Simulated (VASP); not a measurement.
# Cu in VASP: relaxation of the atoms with PBEsol

Aim: the relaxation of the atoms of Cu with PBEsol.

All numbers are computed with VASP 6.6.1; they aren't measurements. Logs are shortened: lines on timing, memory, paths and dates and some standing lists are left out, and cuts for length are marked.

## (1) The cell of the first run

The cell holds a slab with vacuum, 9 atoms: a = 2.520 Å, b = 3.563 Å, c = 25.079 Å, α = 90.00°, β = 90.00°, γ = 90.00°.

## (2) Relaxation of the atoms, PBEsol

INCAR

```
SYSTEM = Cu
PREC = Accurate
ENCUT = 520
EDIFF = 1E-6
ISMEAR = 0
SIGMA = 0.1
LREAL = .False.
LASPH = .True.
NELM = 100
ALGO = Normal
ISIF = 2
LWAVE = .False.
LCHARG = .False.
LDIPOL = .True.
IDIPOL = 3
DIPOL = 0.5 0.5 0.500
GGA = PS
IBRION = 2
NSW = 80
EDIFFG = -0.02
KPAR = 4
```

KPOINTS

```
Automatic mesh
0
Gamma
  14 10 1
  0 0 0
```

POSCAR

```
Cu
1.0
    2.5196845177      0.0000000000      0.0000000000
    0.0000000000      3.5633720178      0.0000000000
    0.0000000000      0.0000000000     25.0787380707
Cu
9
Direct
    0.5000000000      0.5000000000      0.2990581097
    0.0000000000      0.0000000000      0.3492935822
    0.5000000000      0.5000000000      0.3995290548
    0.0000000000      0.0000000000      0.4497645274
    0.5000000000      0.5000000000      0.5000000000
    0.0000000000      0.0000000000      0.5502354726
    0.5000000000      0.5000000000      0.6004709452
    0.0000000000      0.0000000000      0.6507064178
    0.5000000000      0.5000000000      0.7009418903
```

Potentials or basis: VASP PAW PBE potentials, release 64 (Cu).

Started as:

```
> cat potpaw_PBE.64/Cu/POTCAR > POTCAR
> mpirun -np 4 vasp_std > vasp.out
```

OUTCAR:

```text
SYSTEM = Cu
   PREC = Accurate
   ENCUT = 520
   EDIFF = 1E-6
   ISMEAR = 0
   LREAL = .False.
   LASPH = .True.
   NELM = 100
   ISIF = 2
   GGA = PS
   IBRION = 2
   NSW = 80
   EDIFFG = -0.02

 ion  position               nearest neighbor table
   1  0.500  0.500  0.299-   3 2.52   2 2.52   2 2.52   2 2.52   2 2.52
   2  0.000  0.000  0.349-   1 2.52   1 2.52   1 2.52   1 2.52   3 2.52   3 2.52   3 2.52   3 2.52
                             4 2.52
   3  0.500  0.500  0.400-   1 2.52   2 2.52   4 2.52   2 2.52   4 2.52   2 2.52   4 2.52   2 2.52
                             4 2.52   5 2.52
   4  0.000  0.000  0.450-   3 2.52   5 2.52   3 2.52   5 2.52   3 2.52   5 2.52   3 2.52   5 2.52
                             2 2.52   6 2.52
   5  0.500  0.500  0.500-   4 2.52   6 2.52   4 2.52   6 2.52   4 2.52   6 2.52   4 2.52   6 2.52
                             3 2.52   7 2.52
   6  0.000  0.000  0.550-   5 2.52   7 2.52   5 2.52   7 2.52   5 2.52   7 2.52   5 2.52   7 2.52
                             4 2.52   8 2.52
   7  0.500  0.500  0.600-   9 2.52   8 2.52   6 2.52   6 2.52   8 2.52   6 2.52   8 2.52   6 2.52
                             8 2.52   5 2.52
   8  0.000  0.000  0.651-   9 2.52   9 2.52   9 2.52   9 2.52   7 2.52   7 2.52   7 2.52   7 2.52
                             6 2.52
   9  0.500  0.500  0.701-   7 2.52   8 2.52   8 2.52   8 2.52   8 2.52

  LATTYP: Found a simple orthorhombic cell.
 ALAT       =     2.5196845177
 B/A-ratio  =     1.4142135624
 C/A-ratio  =     9.9531262325

  Lattice vectors:

 A1 = (   2.5196845177,   0.0000000000,   0.0000000000)
 A2 = (   0.0000000000,   3.5633720178,   0.0000000000)
 A3 = (   0.0000000000,   0.0000000000,  25.0787380707)

Analysis of symmetry for initial positions (statically):
=====================================================================
 Subroutine PRICEL returns:
 Original cell was already a primitive cell.

 Routine SETGRP: Setting up the symmetry group for a
 simple orthorhombic supercell.

 Subroutine GETGRP returns: Found  8 space group operations
 (whereof  8 operations were pure point group operations)
 out of a pool of  8 trial point group operations.

The static configuration has the point symmetry D_2h.

Analysis of symmetry for dynamics (positions and initial velocities):
=====================================================================
 Subroutine PRICEL returns:
 Original cell was already a primitive cell.

 Routine SETGRP: Setting up the symmetry group for a
 simple orthorhombic supercell.

 Subroutine GETGRP returns: Found  8 space group operations
 (whereof  8 operations were pure point group operations)
 out of a pool of  8 trial point group operations.

The dynamic configuration has the point symmetry D_2h.

 Subroutine INISYM returns: Found  8 space group operations
 (whereof  8 operations are pure point group operations),
 and found     1 'primitive' translations

----------------------------------------------------------------------------------------

                                     Primitive cell

  volume of cell :     225.1713

  direct lattice vectors                    reciprocal lattice vectors
     2.519684518  0.000000000  0.000000000     0.396875082  0.000000000  0.000000000
     0.000000000  3.563372018  0.000000000     0.000000000  0.280633062  0.000000000
     0.000000000  0.000000000 25.078738071     0.000000000  0.000000000  0.039874415

  length of vectors
     2.519684518  3.563372018 25.078738071     0.396875082  0.280633062  0.039874415

  position of ions in fractional coordinates (direct lattice)
     0.500000000  0.500000000  0.299058110
     0.000000000  0.000000000  0.349293582
     0.500000000  0.500000000  0.399529055
     0.000000000  0.000000000  0.449764527
     0.500000000  0.500000000  0.500000000
     0.000000000  0.000000000  0.550235473
[... 47 lines left out ...]
  0.214286  0.000000  0.000000      2.000000
  0.285714  0.000000  0.000000      2.000000
  0.357143  0.000000  0.000000      2.000000
[... 16 lines left out ...]
  0.428571  0.200000  0.000000      4.000000
  0.500000  0.200000  0.000000      2.000000
 [... further k-points ...]
   k-points           NKPTS =     48   k-points in BZ     NKDIM =     48   number of bands    NBANDS=     59
   number of dos      NEDOS =    301   number of ions     NIONS =      9
   total plane-waves  NPLWV = 107520
   dimension x,y,z NGX =    20 NGY =   28 NGZ =  192
   dimension x,y,z NGXF=    40 NGYF=   56 NGZF=  384
   ions per type =               9
   NGX,Y,Z   is equivalent  to a cutoff of  13.20, 13.06, 12.73 a.u.
   NGXF,Y,Z  is equivalent  to a cutoff of  26.39, 26.13, 25.46 a.u.
 SYSTEM =  Cu
   PREC   = accura    normal or accurate (medium, high low for compatibility)
   ISTART =      0    job   : 0-new  1-cont  2-samecut
   ICHARG =      2    charge: 1-file 2-atom 10-const
   ISPIN  =      1    spin polarized calculation?
   LNONCOLLINEAR =      F non collinear calculations
   LSORBIT =      F    spin-orbit coupling
   LASPH  =      T    aspherical Exc in radial PAW
   ENCUT  =  520.0 eV  38.22 Ry    6.18 a.u.   4.68  6.63 46.63*2*pi/ulx,y,z
   NELM   =    100;   NELMIN=  2; NELMDL= -5     # of ELM steps
   EDIFF  = 0.1E-05   stopping-criterion for ELM
   LREAL  =      F    real-space projection
   EDIFFG = -.2E-01   stopping-criterion for IOM
   NSW    =     80    number of steps for IOM
   IBRION =      2    ionic relax: 0-MD 1-quasi-New 2-CG
   NFREE  =      1    steps in history (QN), initial steepest desc. (CG)
   ISIF   =      2    stress and relaxation
   ISYM   =      2    0-nonsym 1-usesym 2-fastsym
   POTIM  = 0.5000    time-step for ionic-motion
   TEBEG  =    0.0;   TEEND  =   0.0 temperature during run
   PSTRESS=    0.0 pullay stress
   NELECT =      99.0000    total number of electrons
   NUPDOWN=      -1.0000    fix difference up-down
   EMIN   =  10.00;   EMAX   =-10.00  energy-range for DOS
   EFERMI =   0.00;   METHOD = LEGACY
   ISMEAR =     0;   SIGMA  =   0.10  broadening in eV -4-tet -1-fermi 0-gaus
   EFERMI_NEDOS =   21; number of points for ismear=-14 and -15
   IALGO  =     38    algorithm
   IMIX   =      4    mixing-type and parameters
     AMIX     =   0.40;   BMIX     =  1.00
     AMIX_MAG =   1.60;   BMIX_MAG =  1.00
  volume/ion in A,a.u.               =      25.02       168.84
  Fermi-wavevector in a.u.,A,eV,Ry     =   1.244846  2.352417 21.084147  1.549641
  Thomas-Fermi vector in A             =   2.379094
   LORBIT       =      0    0 simple, 1 ext, 2 COOP (PROOUT), +10 PAW based schemes
   GGA     = PS    functional components
   LHFCALC =     F    Hartree Fock is set to
   AEXX    =    0.0000 exact exchange contribution
   IVDW    =     0    specifies the selected vdW correction
   LEPSILON=     F    determine dielectric tensor
   LRPA    =     F    only Hartree local field effects (RPA)
 conjugate gradient relaxation of ions
 non-spin polarized calculation
 Gauss-broadening in eV      SIGMA  =   0.10
  energy-cutoff  :      520.00
  volume of cell :      225.17
 maximum number of plane-waves:      6104
 NGX is ok and might be reduce to    20

--------------------------------------- Ionic step        1  -------------------------------------------

 number of electron      98.9999935 magnetization

 Free energy of the ion-electron system (eV)
  ---------------------------------------------------
  ext. energy  EPLUGINS =         0.00000000
  ---------------------------------------------------
  free energy    TOTEN  =       -36.62379444 eV

  energy without entropy =      -36.61240585  energy(sigma->0) =      -36.61810015

------------------------ aborting loop because EDIFF is reached ----------------------------------------

  FORCE on cell =-STRESS in cart. coord.  units (eV):
  Direction    XX          YY          ZZ          XY          YZ          ZX
  --------------------------------------------------------------------------------------
  -------------------------------------------------------------------------------------
  Total       -1.7907354     -2.5549517     -1.3549633      0.0000000      0.0000000      0.0000000
  in kB      -12.7417470    -18.1794304     -9.6410673      0.0000000      0.0000000      0.0000000
  external PRESSURE =     -13.5207482 kB  Pullay stress =       0.0000000 kB
[... 245 lines left out ...]
--------------------------------------- Ionic step        7  -------------------------------------------

 number of electron      98.9999941 magnetization

 dipolmoment           0.000000      0.000000      0.000000 electrons x Angstroem

------------------------ aborting loop because EDIFF is reached ----------------------------------------

  FORCE on cell =-STRESS in cart. coord.  units (eV):
  Direction    XX          YY          ZZ          XY          YZ          ZX
  --------------------------------------------------------------------------------------
  -------------------------------------------------------------------------------------
  Total       -1.3372799     -1.5384340     -0.5432252      0.0000000      0.0000000      0.0000000
  in kB       -9.5152428    -10.9465293     -3.8652493      0.0000000      0.0000000      0.0000000
  external PRESSURE =      -8.1090071 kB  Pullay stress =       0.0000000 kB
[... 30 lines left out ...]
--------------------------------------- Ionic step        8  -------------------------------------------

 number of electron      98.9999939 magnetization

 dipolmoment           0.000000      0.000000     -0.000000 electrons x Angstroem

 Free energy of the ion-electron system (eV)
  ---------------------------------------------------
  ext. energy  EPLUGINS =         0.00000000
  ---------------------------------------------------
  free energy    TOTEN  =       -36.67505318 eV

  energy without entropy =      -36.66328985  energy(sigma->0) =      -36.66917152

 E-fermi :   1.1706     XC(G=0):  -6.7047

 val. band max:        1.1624106804   @ k =   0.2857   0.0000   0.0000
 cond. band min:       1.1907252734   @ k =   0.3571   0.5000   0.0000
 fundamental gap:      0.0283145931
 Fermi energy:         1.1706278706

 k-point     1 :       0.0000    0.0000    0.0000
  band No.  band energies     occupation
      1      -8.2442      2.00000
      2      -7.4736      2.00000
      3      -6.2825      2.00000
      4      -4.8578      2.00000
      5      -3.8152      2.00000
      6      -3.5645      2.00000
[... 1477 lines left out ...]
     58       8.0656      0.00000
     59       8.5587      0.00000

 [... further k-points ...]

------------------------ aborting loop because EDIFF is reached ----------------------------------------

 vacuum level on the upper side and lower side of the slab       (xc-potential included)        -0.006        -0.006

  FORCE on cell =-STRESS in cart. coord.  units (eV):
  Direction    XX          YY          ZZ          XY          YZ          ZX
  --------------------------------------------------------------------------------------
  -------------------------------------------------------------------------------------
  Total       -1.2940243     -1.4463676     -0.3604176     -0.0000000      0.0000000      0.0000000
  in kB       -9.2074636    -10.2914423     -2.5645050     -0.0000000      0.0000000      0.0000000
  external PRESSURE =      -7.3544703 kB  Pullay stress =       0.0000000 kB
[... 24 lines left out ...]
  FREE ENERGIE OF THE ION-ELECTRON SYSTEM (eV)
  ---------------------------------------------------
  free  energy   TOTEN  =       -36.6750531835 eV

  energy  without entropy=      -36.6632898477  energy(sigma->0) =      -36.66917152

 reached required accuracy - stopping structural energy minimisation

 vacuum level on the upper side and lower side of the slab         5.613         5.613
```

Run time: 11 min. Hardware: 4 MPI ranks of AMD EPYC 9R45 (Zen 5), shared host; peak memory 0.6 GiB.

What came out:

```
Free energy                  : -36.6751 eV
Energy gained by relaxing    : 5.7 meV/atom
Ionic steps                  : 8
Largest force after relaxing : 0.014 eV/Å
Band gap on the k mesh       : zero (an odd number of electrons rules out a gap without spin polarisation)
```

Forces on the atoms (eV/Å):
```
Cu   0.000  0.000  0.011
Cu   0.000  0.000  0.009
Cu   0.000  0.000  0.012
Cu   0.000  0.000  0.014
Cu   0.000  0.000  0.000
Cu   0.000  0.000 -0.014
Cu   0.000  0.000 -0.012
Cu   0.000  0.000 -0.009
Cu   0.000  0.000 -0.011
```

The path:
| step | energy change (eV) | largest force (eV/Å) | pressure (GPa) |
| --- | --- | --- | --- |
| 1 | 0.0000 | 0.4445 | -1.35 |
| 2 | -0.0284 | 0.3080 | -1.18 |
| 3 | -0.0486 | 0.1049 | -0.82 |
| 4 | -0.0486 | 0.1012 | -0.90 |
| 5 | -0.0502 | 0.0323 | -0.90 |
| 6 | -0.0505 | 0.0278 | -0.85 |
| 7 | -0.0507 | 0.0228 | -0.81 |
| 8 | -0.0513 | 0.0144 | -0.74 |

Final structure:
```
Cu
1.0
     2.51968    0.00000    0.00000
     0.00000    3.56337    0.00000
     0.00000    0.00000   25.07874
Cu
9
Direct
  0.50000 0.50000 0.30201
  0.00000 0.00000 0.34756
  0.50000 0.50000 0.39971
  0.00000 0.00000 0.44952
  0.50000 0.50000 0.50000
  0.00000 0.00000 0.55048
  0.50000 0.50000 0.60029
  0.00000 0.00000 0.65244
  0.50000 0.50000 0.69799
```

Levels at points of the mesh, in eV from the Fermi level:
| k point | band 47 | band 48 | band 49 | band 50 | band 51 | band 52 |
| --- | --- | --- | --- | --- | --- | --- |
| (0.00, 0.00, 0.00) | -1.59 | -1.40 | -1.39 | -0.93 | 0.25 | 2.01 |
| (0.50, 0.00, 0.00) | -0.14 | 0.06 | 0.15 | 0.56 | 0.56 | 1.07 |
| (0.00, 0.50, 0.00) | -1.53 | -1.53 | -1.49 | -1.49 | -1.38 | -1.26 |
| (0.50, 0.50, 0.00) | -0.32 | 0.86 | 1.05 | 2.45 | 2.70 | 4.06 |

Caveat: the PAW data sets were made with another functional, which shifts forces and pressure a little.

The gap in the log of VASP goes by the Fermi energy; the results here count the filled bands.